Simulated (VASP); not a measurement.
Set up this calculation in VASP 6.6.1, as the native input.

```
Task                   : single point
Functional             : PBEsol
Potentials or basis    : VASP PAW PBE potentials, release 64 (Ba_sv, O)
Cutoff                 : 600 eV
k mesh                 : 8 × 8 × 8
Occupations            : gaussian, width 0.02 eV
Spin                   : no spin polarisation
Dipole correction      : no
Further INCAR settings : ALGO = Normal; EDIFF = 1e-06; NBANDS = 15
```

The structure of BaO lies in POSCAR:

```
BaO
1.0
    0.0000000000      2.7450000782      2.7450000782
    2.7450000782      0.0000000000      2.7450000782
    2.7450000782      2.7450000782      0.0000000000
Ba O
1 1
Direct
    0.0000000000      0.0000000000      0.0000000000
    0.5000000000      0.5000000000      0.5000000000
```

One way to write it, as run:

INCAR

```
PREC = Accurate
ENCUT = 600
EDIFF = 1E-6
ISMEAR = 0
SIGMA = 0.02
LREAL = F
LASPH = T
NELM = 120
ALGO = Normal
ISIF = 2
LWAVE = F
LCHARG = F
GGA = PS
NBANDS = 15
GGA_COMPAT = F
```

KPOINTS

```
Automatic mesh
0
Gamma
  8 8 8
```

Potentials or basis: VASP PAW PBE potentials, release 64 (Ba_sv, O).

The run is started by

```sh
$ cat potpaw_PBE.64/Ba_sv/POTCAR potpaw_PBE.64/O/POTCAR > POTCAR
$ mpirun -np 1 vasp_std > vasp.out
```

Results of the run:

```yaml
Pressure: 1.8 GPa
Band_gap_on_the_k_mesh: 1.77 eV
```

Caveat: the PAW data sets were made with another functional, which shifts forces and pressure a little; spin-orbit coupling is left out, which moves the levels of the heavy elements.

Wall time 10 s on 1 thread of Intel(R) Xeon(R) Platinum 8488C (Sapphire Rapids) (shared host), peak memory 0.18 GiB.
